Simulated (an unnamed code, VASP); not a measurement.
## C: VASP beside the unnamed code

```
C
1.0
     2.48344    0.00000    0.00000
    -1.24172    2.15072    0.00000
     0.00000    0.00000    4.09452
C
4
Direct
  0.33333 0.66667 0.99976
  0.66667 0.33333 0.49976
  0.33333 0.66667 0.37424
  0.66667 0.33333 0.87424
```

Change from the starting cell: strained cell.

Alike in both runs: functional LDA; k mesh 9 × 9 × 6; occupations gaussian, width 0.02 eV; no spin polarisation.

The unnamed code relaxed the structure, and its values are those at the end. VASP's run is a single point on that final structure, the one shown.

|  | VASP | unnamed code |
| --- | --- | --- |
| version | VASP 6.6.1 | unnamed code |
| potentials or method | VASP PAW LDA potentials, release 64 (C_h), cutoff 910 eV | scalar-relativistic, plane waves, PAW |
| valence electrons in the cell | 16 | 16 |

The unnamed code gave:

* gap on the k mesh at the Fermi level (eV): 3.02
* least direct gap on the mesh (eV): 4.86

Question: Which values does VASP return?

Answer: gap on the k mesh at the Fermi level (eV): 3.00; least direct gap on the mesh (eV): 4.86.

LDA's correlation is that of Perdew and Zunger in VASP and of Perdew and Wang (1992) in the unnamed code. The unnamed code's warnings: stress scf threshold loose.

Noted on VASP's run: the cutoff is short for stress, so the pressure is rough.

How long it took:

|  | VASP | unnamed code |
| --- | --- | --- |
| wall time | not given | 0.67 s |
| run on | 1 core | 4 threads |
| processor | Intel Xeon 6975P-C (Granite Rapids) | Arm Neoverse V1 |
| launch command | `mpirun -np 1 vasp_std > vasp.out` | `dft run input.yaml --threads 4 --pin off --max-ram 10240MiB --backend cpu --events-out ev --progress --plain --runs-dir out` |

Each time is that of a single run on a host shared with other jobs, which can slow it. The unnamed code's time covers its whole relaxation, of 2 steps. The unnamed code was a development build. These times show the scale of the cost.
